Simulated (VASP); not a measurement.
A run of VASP 6.6.1 is set up as follows.

INCAR

```
PREC = Accurate
ENCUT = 520
EDIFF = 1E-6
ISMEAR = -1
SIGMA = 0.01
LREAL = F
LASPH = T
NELM = 200
ALGO = Normal
ISIF = 2
LWAVE = F
LCHARG = F
ISPIN = 2
MAGMOM = 0 0 0.01 0 0.04 0 0.04 0.04 0.02 0 0 0 0 0.02 0 0.01 0 0.02 0.01 0.01 0 0.02 0.01
LORBIT = 11
NUPDOWN = 1.0
LMAXMIX = 4
GGA = PE
NBANDS = 106
GGA_COMPAT = F
```

KPOINTS

```
Automatic mesh
0
Gamma
  1 1 1
```

POSCAR

```
YHf7O15
1.0
    0.0000000000      5.0697034800      5.1017273300
    5.2943205200      0.0000000000      5.1017273300
    5.2943205200      5.0697034800      0.0000000000
Hf Y O
7 1 15
Direct
    0.2447385274      0.0120070970      0.0231748993
    0.2708148690      0.4783749643      0.9909224549
    0.7807019943      0.9766943262      0.4889207966
    0.2303089882      0.0252821201      0.5017068325
    0.7207862896      0.5267923280     -0.0057921964
    0.2560093308      0.4981629538      0.4691427138
    0.7611468163      1.0115998471      0.9556124623
    0.7472044552      0.5106375885      0.5085809665
    0.0195623813      0.3326112473      0.0686898760
    0.5307119430      0.8417955937      0.5468832638
    0.3908607982      0.4353731188      0.6893392920
    0.9014076422      0.9492324585      0.1776087506
    0.1311719864      0.3798902050      0.3441705039
    0.6151600123      0.8825235947      0.8613245321
    0.3500884709      0.6567437667      0.1037491774
    0.8547668525      0.1395411917      0.6056075159
    0.1431326335      0.8565996555      0.3998338207
    0.6366973209      0.3599930530      0.9037199177
    0.4113087429      0.0848178908      0.1416431788
    0.9064462316      0.5954204253      0.6496252041
    0.1901143048      0.1554412752      0.7259228138
    0.0768749381      0.7826686907      0.8465412624
    0.5849953353      0.2952941997      0.3389687031
```

Potentials or basis: VASP PAW PBE potentials, release 64 (Hf_pv, Y_sv, O).

Command:

```console
$ cat potpaw_PBE.64/Hf_pv/POTCAR potpaw_PBE.64/Y_sv/POTCAR potpaw_PBE.64/O/POTCAR > POTCAR
$ mpirun -np 1 vasp_gam > vasp.out
```

Estimate the largest force.

0.143 eV/Å.

What does it give for the pressure?

-1.0 GPa.

Forces in eV/Å, atoms in the order of the input:
```
Hf   0.024  0.032 -0.009
Hf  -0.043  0.001 -0.016
Hf  -0.038  0.012  0.033
Hf   0.048 -0.018  0.004
Hf  -0.078 -0.085 -0.043
Hf  -0.039 -0.016 -0.019
Hf  -0.032 -0.066  0.062
Y    0.004 -0.002 -0.006
O   -0.042 -0.041  0.021
O    0.075 -0.102  0.034
O    0.062 -0.075 -0.060
O    0.056 -0.029  0.005
O   -0.085  0.086  0.061
O   -0.008  0.042 -0.007
O    0.018  0.052  0.026
O   -0.066  0.091 -0.087
O    0.014 -0.036  0.001
O    0.065  0.045 -0.057
O   -0.017 -0.041 -0.017
O    0.072  0.048  0.077
O   -0.036  0.057 -0.007
O    0.020  0.033  0.005
O    0.027  0.010  0.000
```

Caveat: the k points lie up to 1.06 Å⁻¹ apart, too coarse for converged energies, forces and pressures; the total moment is fixed, so each spin has its own Fermi level and the state may be an excited one.

Time and hardware: the PBE single point behind this (23 atoms in its input) took 3.5 min on one MPI rank of Intel Xeon (Emerald Rapids). The host was shared with other jobs, which can slow a run.
